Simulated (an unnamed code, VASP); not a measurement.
**P: VASP beside the unnamed code**

Contents of INCAR:

```
SYSTEM = P
PREC     = Accurate       ! precision mode
ENCUT    = 500            ! plane-wave cutoff, eV
EDIFF    = 1E-7           ! SCF threshold, eV
ISMEAR   = 0              ! smearing method
SIGMA    = 0.1            ! smearing width, eV
LREAL    = .False.        ! projectors in reciprocal space
LASPH    = .True.         ! aspherical terms in the spheres
NELM     = 120            ! most SCF steps
ALGO     = Normal         ! electronic algorithm
ISIF     = 3              ! what is computed and relaxed
LWAVE    = .False.        ! write WAVECAR
LCHARG   = .False.        ! write CHGCAR
GGA      = PE             ! functional
IBRION   = 2              ! ionic algorithm
NSW      = 90             ! ionic steps
EDIFFG   = -0.04          ! ionic threshold
GGA_COMPAT= .False.      
NELMIN   = 4
```

KPOINTS

```
Automatic mesh
0
Gamma
  4 4 4
  0 0 0
```

The input POSCAR:

```
P
1.0
    4.7937398200      0.0000000000      0.0000000000
    0.0000000000      4.7937398200      0.0000000000
    0.0000000000      0.0000000000      4.4518619800
P
5
Direct
    0.0000000000      0.2696323400      0.6193693800
    0.2696323400      0.0000000000      0.3806306200
    0.7303676600      0.0000000000      0.3806306200
    0.0000000000      0.7303676600      0.6193693800
    0.0000000000      0.0000000000      0.0000000000
```

Input for the unnamed code:

```yaml
crystal:
  lattice:
    - [4.79373982, 0.0, 0.0]
    - [0.0, 4.79373982, 0.0]
    - [0.0, 0.0, 4.45186198]
  atoms:
    - { symbol: P, position: [0.0, 0.26963234, 0.61936938] }
    - { symbol: P, position: [0.26963234, 0.0, 0.38063062] }
    - { symbol: P, position: [0.73036766, 0.0, 0.38063062] }
    - { symbol: P, position: [0.0, 0.73036766, 0.61936938] }
    - { symbol: P, position: [0.0, 0.0, 0.0] }
basis:
  ecutwfc: 420
kpoints:
  mp_grid: { grid: [4, 4, 4] }
hamiltonian:
  xc: pbe
scf:
  occupations: { method: gaussian, width: 0.1 }
  lower_state_search: "off"
output:
  forces: true
  stress: true
  eigenvalues: true
relax:
  adjacent_minimum: "off"
  f_tol: 0.04
  max_steps: 70
  cell: { stress_tol: 0.4 }
```

Alike in both runs: task relaxation of cell and atoms; functional PBE; k mesh 4 × 4 × 4; occupations gaussian, width 0.1 eV; no spin polarisation.

```csv
,VASP,unnamed code
version,VASP 6.6.1,unnamed code
potentials or method,"VASP PAW PBE potentials, release 64 (P)","scalar-relativistic, plane waves, PAW"
plane-wave cutoff (eV),500,420
valence electrons in the cell,25,25
```

|  | VASP | unnamed code | unnamed code less VASP |
| --- | --- | --- | --- |
| gap on the k mesh at the Fermi level, each at its own relaxed structure (eV) | none | none | - |
| relaxed volume (Å³/atom) | 26.84 | 35.58 | +8.737 |
| relaxed length of the cell vector where the two differ most in proportion (Å) | 4.620 | 5.657 | +1.0377 |

A gap of «none» marks a metal or a gap that the smearing closes. One of these differences is far larger than is usual between the two programs; its cause wasn't traced.

Noted on VASP's run: the volume moved by over 15 %.

Run times:

|  | VASP | unnamed code |
| --- | --- | --- |
| wall time | not given | 87 s |
| run on | 1 core | 1 thread |
| processor | Intel Xeon Platinum 8488C (Sapphire Rapids) | Intel Xeon Platinum 8259CL (Skylake/Cascade Lake) |
| launch command | `mpirun -np 1 vasp_std > vasp.out` | `dft run input.yaml --threads 1 --pin off --max-ram 2560MiB --backend cpu --events-out ev --progress --plain --runs-dir out` |

Each run was timed once on a host shared with other jobs, which can slow it. The unnamed code's time covers its whole relaxation, of 20 steps. The unnamed code was a development build. These times show the scale of the cost.
